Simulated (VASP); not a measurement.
# CuPd (Pm-3m) in VASP: a series of runs, part 2 of 2

VASP 6.6.1.

## 3. Vibrations by perturbation theory, LDA

This run uses another cell than the first one, of 12.15 Å³/atom, 1.061 times its volume.

The input, INCAR:

```
PREC = Accurate
ENCUT = 520
EDIFF = 1E-8
ISMEAR = -1
SIGMA = 0.15
LREAL = False
LASPH = True
NELM = 80
ALGO = Normal
ISIF = 2
LWAVE = False
LCHARG = False
IBRION = 8
NSW = 1
```

The input, KPOINTS:

```
Automatic mesh
0
Gamma
  14 14 14
```

The input, POSCAR:

```
CuPd
1.0
    2.8961288028      0.0000000000      0.0000000000
    0.0000000000      2.8961288028      0.0000000000
    0.0000000000      0.0000000000      2.8961288028
Cu Pd
1 1
Direct
    0.0000000000      0.0000000000      0.0000000000
    0.5000000000      0.5000000000      0.5000000000
```

Potentials or basis: VASP PAW LDA potentials, release 64 (Cu, Pd).

Launch:

```bash
$ cat potpaw_LDA.64/Cu/POTCAR potpaw_LDA.64/Pd/POTCAR > POTCAR
$ mpirun -np 1 vasp_std > vasp.out
```

OUTCAR:

```text
PREC = Accurate
   ENCUT = 520
   EDIFF = 1E-8
   ISMEAR = -1
   LREAL = False
   LASPH = True
   NELM = 80
   ISIF = 2
   IBRION = 8
   NSW = 1

 ion  position               nearest neighbor table
   1  0.000  0.000  0.000-   2 2.51   2 2.51   2 2.51   2 2.51   2 2.51   2 2.51   2 2.51   2 2.51

   2  0.500  0.500  0.500-   1 2.51   1 2.51   1 2.51   1 2.51   1 2.51   1 2.51   1 2.51   1 2.51

  LATTYP: Found a simple cubic cell.
 ALAT       =     2.8961288028

  Lattice vectors:

 A1 = (   2.8961288028,   0.0000000000,   0.0000000000)
 A2 = (   0.0000000000,   2.8961288028,   0.0000000000)
 A3 = (   0.0000000000,   0.0000000000,   2.8961288028)

Analysis of symmetry for initial positions (statically):
=====================================================================
 Subroutine PRICEL returns:
 Original cell was already a primitive cell.

 Routine SETGRP: Setting up the symmetry group for a
 simple cubic supercell.

 Subroutine GETGRP returns: Found 48 space group operations
[... 636 lines left out ...]
 -----------------------------------------------------------------------------
    -0.06684  0.00000 -0.00000
     0.00000 -0.03899  0.00000
    -0.00000  0.00000 -0.03899

 INTERNAL STRAIN TENSOR FOR ION    2 for displacements in x,y,z  (eV/Angst):
          X           Y           Z          XY          YZ          ZX
  --------------------------------------------------------------------------------
  x     0.00000     0.00000     0.00000     0.00000     0.00000     0.00000
  y     0.00000     0.00000     0.00000     0.00000     0.00000     0.00000
  z     0.00000     0.00000     0.00000     0.00000     0.00000     0.00000

 SECOND DERIVATIVES (NOT SYMMETRIZED)
 ------------------------------------
               1X          1Y          1Z          2X          2Y          2Z
  1X    -9.192576   -0.000000   -0.000000    9.192576    0.000000    0.000000
  1Y    -0.000000   -9.192576    0.000000    0.000000    9.192576    0.000000
  1Z    -0.000000   -0.000000   -9.192576    0.000000    0.000000    9.192576
  2X     9.181637    0.000000    0.000000   -9.181637   -0.000000   -0.000000
  2Y     0.000000    9.181637   -0.000000   -0.000000   -9.181637    0.000000
  2Z     0.000000    0.000000    9.181637   -0.000000   -0.000000   -9.181637

 Eigenvectors and eigenvalues of the dynamical matrix
 ----------------------------------------------------

   1 f  =    7.512734 THz    47.203900 2PiTHz  250.597835 cm-1    31.070158 meV
             X         Y         Z           dx          dy          dz
      0.000000  0.000000  0.000000    -0.791457   -0.000000    0.000000
      1.448064  1.448064  1.448064     0.611225    0.000000    0.000000
[... 21 lines left out ...]
   6 f/i=    0.002164 THz     0.013596 2PiTHz    0.072177 cm-1     0.008949 meV
             X         Y         Z           dx          dy          dz
      0.000000  0.000000  0.000000     0.000000    0.404690   -0.458063
      1.448064  1.448064  1.448064     0.000000    0.524021   -0.593132

--------------------------------------------------------------------------------------------------------

 ELASTIC MODULI CONTR FROM IONIC RELAXATION (kBar)
 Direction    XX          YY          ZZ          XY          YZ          ZX
 --------------------------------------------------------------------------------
 XX           0.0000      0.0000      0.0000      0.0000      0.0000      0.0000
 YY           0.0000      0.0000      0.0000      0.0000      0.0000      0.0000
 ZZ           0.0000      0.0000      0.0000      0.0000      0.0000      0.0000
 XY           0.0000      0.0000      0.0000      0.0000      0.0000      0.0000
 YZ           0.0000      0.0000      0.0000      0.0000      0.0000      0.0000
 ZX           0.0000      0.0000      0.0000      0.0000      0.0000      0.0000
 --------------------------------------------------------------------------------
```

OSZICAR:

```text
N       E                     dE             d eps       ncg     rms          rms(c)
DAV:   1     0.123834907554E+03    0.12383E+03   -0.10565E+04  3500   0.222E+03
DAV:   2    -0.766527075922E+01   -0.13150E+03   -0.12528E+03  3420   0.348E+02
[... 48 lines left out ...]
RMM:  11    -0.248906931174E+00   -0.32784E-05   -0.15428E-08 13707   0.125E-03    0.333E-05
RMM:  12    -0.248906881833E+00    0.49341E-07   -0.40643E-09 13299   0.304E-04    0.134E-05
RMM:  13    -0.248907036868E+00   -0.15504E-06    0.10749E-09 13697   0.989E-05    0.328E-05
RMM:  14    -0.248906849671E+00    0.18720E-06   -0.90513E-10 13194   0.523E-05    0.133E-05
RMM:  15    -0.248906747144E+00    0.10253E-06   -0.25067E-10 13852   0.384E-05    0.117E-06
RMM:  16    -0.248906752001E+00   -0.48571E-08   -0.16623E-10 13257   0.158E-05    0.153E-06
 Linear response finished
```

stdout:

```text
POSCAR found type information on POSCAR CuPd
 POSCAR found :  2 types and       2 ions
 scaLAPACK will be used
 LDA part: xc-table for (Slater(with rela. corr.)+CA(PZ))
 , standard interpolation
 POSCAR, INCAR and KPOINTS ok, starting setup
 FFT: planning ... GRIDC
 FFT: planning ... GRID_SOFT
 FFT: planning ... GRID
 WAVECAR not read
 entering main loop
 Linear response reoptimize wavefunctions to high precision
 Linear response DOF=           2
 Linear response progress:
 first order change of Fermi-energy   0.11754E-03
 force on displaced ion       1 direction 1 :  -9.193   0.000   0.000
 Linear response progress:
 first order change of Fermi-energy   0.22975E-03
 force on displaced ion       2 direction 1 :  -9.182   0.000  -0.000
 Linear response finished
```

It took 4.4 min on 1 thread of Intel Xeon Platinum 8124M at 3.00GHz (Skylake/Cascade Lake), shared host; peak memory 0.37 GiB.

Results:

* Highest phonon frequency at Γ, LO-TO splitting left out: 251 cm⁻¹

Phonon frequencies in cm⁻¹ (negative: imaginary):
```
              q point        frequencies
(0.000, 0.000, 0.000)  0 0 0 251 251 251
```

Caveat: the cell wasn't relaxed at this level first, which shifts response properties.

## 4. Vibrations by perturbation theory, LDA

This run uses another cell than the first one, of 12.58 Å³/atom, 1.100 times its volume.

The input, INCAR:

```
SYSTEM = CuPd
ALGO = Fast
EDIFF = 1E-8
ENCUT = 520
IBRION = 8
ISIF = 2
ISMEAR = -1
LASPH = .True.
LCHARG = .True.
LREAL = .False.
LWAVE = .False.
NBANDS = 18
NELM = 100
NSW = 1
PREC = Accurate
SIGMA = 0.15
```

The input, KPOINTS:

```
k-points
0
Gamma
  14 14 14
  0 0 0
```

The input, POSCAR:

```
CuPd
1.0
    2.9304415474      0.0000000000      0.0000000000
    0.0000000000      2.9304415474      0.0000000000
    0.0000000000      0.0000000000      2.9304415474
Cu Pd
1 1
Direct
    0.0000000000      0.0000000000      0.0000000000
    0.5000000000      0.5000000000      0.5000000000
```

Potentials or basis: VASP PAW LDA potentials, release 64 (Cu, Pd).

Launch:

```bash
$ cat potpaw_LDA.64/Cu/POTCAR potpaw_LDA.64/Pd/POTCAR > POTCAR
$ mpirun -np 1 vasp_std > vasp.out
```

OUTCAR:

```text
SYSTEM = CuPd
   EDIFF = 1E-8
   ENCUT = 520
   IBRION = 8
   ISIF = 2
   ISMEAR = -1
   LASPH = .True.
   LREAL = .False.
   NELM = 100
   NSW = 1
   PREC = Accurate

 ion  position               nearest neighbor table
   1  0.000  0.000  0.000-   2 2.54   2 2.54   2 2.54   2 2.54   2 2.54   2 2.54   2 2.54   2 2.54

   2  0.500  0.500  0.500-   1 2.54   1 2.54   1 2.54   1 2.54   1 2.54   1 2.54   1 2.54   1 2.54

  LATTYP: Found a simple cubic cell.
 ALAT       =     2.9304415474

[... 762 lines left out ...]
               1X          1Y          1Z          2X          2Y          2Z
  1X    -7.868129    0.000000   -0.000000    7.868129   -0.000000    0.000000
  1Y     0.000000   -7.868129   -0.000000   -0.000000    7.868129    0.000000
  1Z    -0.000000    0.000000   -7.868129    0.000000   -0.000000    7.868129
  2X     7.902805    0.000000   -0.000000   -7.902805   -0.000000    0.000000
  2Y     0.000000    7.902805    0.000000   -0.000000   -7.902805   -0.000000
  2Z     0.000000    0.000000    7.902805   -0.000000   -0.000000   -7.902805

 Eigenvectors and eigenvalues of the dynamical matrix
 ----------------------------------------------------

   1 f  =    6.957761 THz    43.716902 2PiTHz  232.085926 cm-1    28.774975 meV
             X         Y         Z           dx          dy          dz
      0.000000  0.000000  0.000000     0.000000    0.790629   -0.000000
      1.465221  1.465221  1.465221     0.000000   -0.612295    0.000000
[... 21 lines left out ...]
   6 f/i=    0.007406 THz     0.046532 2PiTHz    0.247029 cm-1     0.030628 meV
             X         Y         Z           dx          dy          dz
      0.000000  0.000000  0.000000    -0.000000   -0.000000   -0.612295
      1.465221  1.465221  1.465221     0.000000    0.000000   -0.790629

--------------------------------------------------------------------------------------------------------

 ELASTIC MODULI CONTR FROM IONIC RELAXATION (kBar)
 Direction    XX          YY          ZZ          XY          YZ          ZX
 --------------------------------------------------------------------------------
 XX           0.0000      0.0000      0.0000      0.0000      0.0000      0.0000
 YY           0.0000      0.0000      0.0000      0.0000      0.0000      0.0000
 ZZ           0.0000      0.0000      0.0000      0.0000      0.0000      0.0000
 XY           0.0000      0.0000      0.0000      0.0000      0.0000      0.0000
 YZ           0.0000      0.0000      0.0000      0.0000      0.0000      0.0000
 ZX           0.0000      0.0000      0.0000      0.0000      0.0000      0.0000
 --------------------------------------------------------------------------------
```

OSZICAR:

```text
N       E                     dE             d eps       ncg     rms          rms(c)
DAV:   1     0.117755821060E+03    0.11776E+03   -0.10362E+04  4678   0.172E+03
DAV:   2    -0.819121476184E+01   -0.12595E+03   -0.11777E+03  4380   0.287E+02
DAV:   3    -0.128734368069E+02   -0.46822E+01   -0.45557E+01  5124   0.664E+01
DAV:   4    -0.129495871082E+02   -0.76150E-01   -0.76086E-01  5624   0.678E+00
[... 66 lines left out ...]
RMM:  17    -0.249604947282E+00    0.15521E-07   -0.40108E-06 23147   0.637E-03    0.650E-07
RMM:  18    -0.249604953453E+00   -0.61701E-08   -0.40131E-06 22966   0.639E-03    0.320E-07
RMM:  19    -0.249604953652E+00   -0.19963E-09   -0.40189E-06 23460   0.638E-03    0.319E-07
RMM:  20    -0.249604953413E+00    0.23936E-09   -0.40198E-06 23426   0.639E-03    0.318E-07
RMM:  21    -0.249604953920E+00   -0.50677E-09   -0.40206E-06 23873   0.638E-03    0.342E-07
 Linear response finished
```

stdout:

```text
POSCAR found type information on POSCAR CuPd
 POSCAR found :  2 types and       2 ions
 scaLAPACK will be used
 LDA part: xc-table for (Slater(with rela. corr.)+CA(PZ))
 , standard interpolation
 POSCAR, INCAR and KPOINTS ok, starting setup
 FFT: planning ... GRIDC
 FFT: planning ... GRID_SOFT
 FFT: planning ... GRID
 WAVECAR not read
 entering main loop
 Linear response reoptimize wavefunctions to high precision
 Linear response DOF=           2
 Linear response progress:
 first order change of Fermi-energy   0.49248E-04
 force on displaced ion       1 direction 1 :  -7.868  -0.000   0.000
 Linear response progress:
 first order change of Fermi-energy   0.17424E-03
 force on displaced ion       2 direction 1 :  -7.903  -0.000   0.000
 Linear response finished
```

It took 8.1 min on 1 thread of Intel Xeon Platinum 8124M at 3.00GHz (Skylake/Cascade Lake), shared host; peak memory 0.42 GiB.

Results:

* Highest phonon frequency at Γ, LO-TO splitting left out: 232 cm⁻¹

Phonon frequencies in cm⁻¹ (negative: imaginary):
| q point | frequencies |
| --- | --- |
| (0.000, 0.000, 0.000) | 0 0 0 232 232 232 |

## 5. Elastic constants, LDA

The input, INCAR:

```
PREC = Accurate ; ENCUT = 600
EDIFF = 1E-8 ; ISMEAR = -1
SIGMA = 0.15 ; LREAL = F
LASPH = T ; NELM = 100
ALGO = Normal ; ISIF = 3
LWAVE = F ; LCHARG = F
GGA = CA ; IBRION = 6
NFREE = 2 ; POTIM = 0.015
NSW = 1
```

The input, KPOINTS:

```
Automatic mesh
0
Gamma
  14 14 14
```

The input, POSCAR:

```
CuPd
1.0
    2.8391293436      0.0000000000      0.0000000000
    0.0000000000      2.8391293436      0.0000000000
    0.0000000000      0.0000000000      2.8391293436
Cu Pd
1 1
Direct
    0.0000000000      0.0000000000      0.0000000000
    0.5000000000      0.5000000000      0.5000000000
```

Launch:

```bash
$ cat potpaw_LDA.64/Cu/POTCAR potpaw_LDA.64/Pd/POTCAR > POTCAR
$ mpirun -np 1 vasp_std > vasp.out
```

Wall time 27 min (1 thread of Intel Xeon Platinum 8124M at 3.00GHz (Skylake/Cascade Lake), shared host); peak memory 0.65 GiB.

Results (log left out):

```
Elastic constants C11, C12, C44                         : 364, 314, 171 GPa
Voigt bulk modulus                                      : 330 GPa
Highest phonon frequency at Γ, LO-TO splitting left out : 282 cm⁻¹
```

Phonon frequencies in cm⁻¹ (negative: imaginary):
```csv
q point,frequencies
"(0.000, 0.000, 0.000)",0 0 0 282 282 282
```

Elastic tensor in Voigt notation (GPa, in the Cartesian axes of the cell as first typed):
```
364 314 314   0   0   0
314 364 314   0   0   0
314 314 364   0   0   0
  0   0   0 171   0   0
  0   0   0   0 171   0
  0   0   0   0   0 171
```

Clamped-ion elastic tensor (GPa):
```
364 314 314   0   0   0
314 364 314   0   0   0
314 314 364   0   0   0
  0   0   0 171   0   0
  0   0   0   0 171   0
  0   0   0   0   0 171
```

On the elastic constants: the cell is under a pressure of 25.8 GPa, the mean of the first three numbers on OUTCAR's first "in kB" line. By the convention of its IBRION = 6 tables, VASP leaves the pressure out of the nine constants of the upper-left block (C11, C12, …, C33). The slopes of stress against strain, which give the moduli and decide stability, include it. So 25.8 GPa was added to those nine, and the others, such as C44, are unchanged. That makes C11 364 GPa in place of 338, and the Voigt bulk modulus 330 GPa in place of 305.

Caveat: the cell is under stress, which shifts elastic constants.
